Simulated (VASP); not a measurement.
Input of a VASP 6.6.1 run:

INCAR

```
SYSTEM = Cl
PREC = Accurate ; ENCUT = 520
EDIFF = 1E-6 ; ISMEAR = -1
SIGMA = 0.01 ; LREAL = .FALSE.
LASPH = .TRUE. ; NELM = 100
ALGO = Normal ; ISIF = 2
LWAVE = .FALSE. ; LCHARG = .FALSE.
GGA = RP ; NBANDS = 14
```

Contents of KPOINTS:

```
regular mesh
0
G
  1 1 1
  0 0 0
```

File POSCAR:

```
Cl
1.0
   12.0000000000      0.0000000000      0.0000000000
    0.0000000000     12.3000000000      0.0000000000
    0.0000000000      0.0000000000     12.6000000000
Cl
2
Direct
    0.5000000000      0.5000000000      0.4201050616
    0.5000000000      0.5000000000      0.5798949384
```

Potentials or basis: VASP PAW PBE potentials, release 64 (Cl).

Run with:

```console
$ cat potpaw_PBE.64/Cl/POTCAR > POTCAR
$ mpirun -np 1 vasp_gam > vasp.out
```

Task: What does it give for the gap between the frontier levels?

Result: 2.98 eV.

Task: Estimate the largest force.

Result: 0.205 eV/Å.

Forces on the atoms (eV/Å):
```
Cl   0.000  0.000  0.205
Cl   0.000  0.000 -0.205
```

Caveat: the PAW data sets were made with another functional, which shifts forces and pressure a little.

Timing: the RPBE single point behind this (2 atoms in its input) took 92 s of wall time on one MPI rank of Intel Xeon Platinum 8375C (Ice Lake). The host was shared with other jobs.
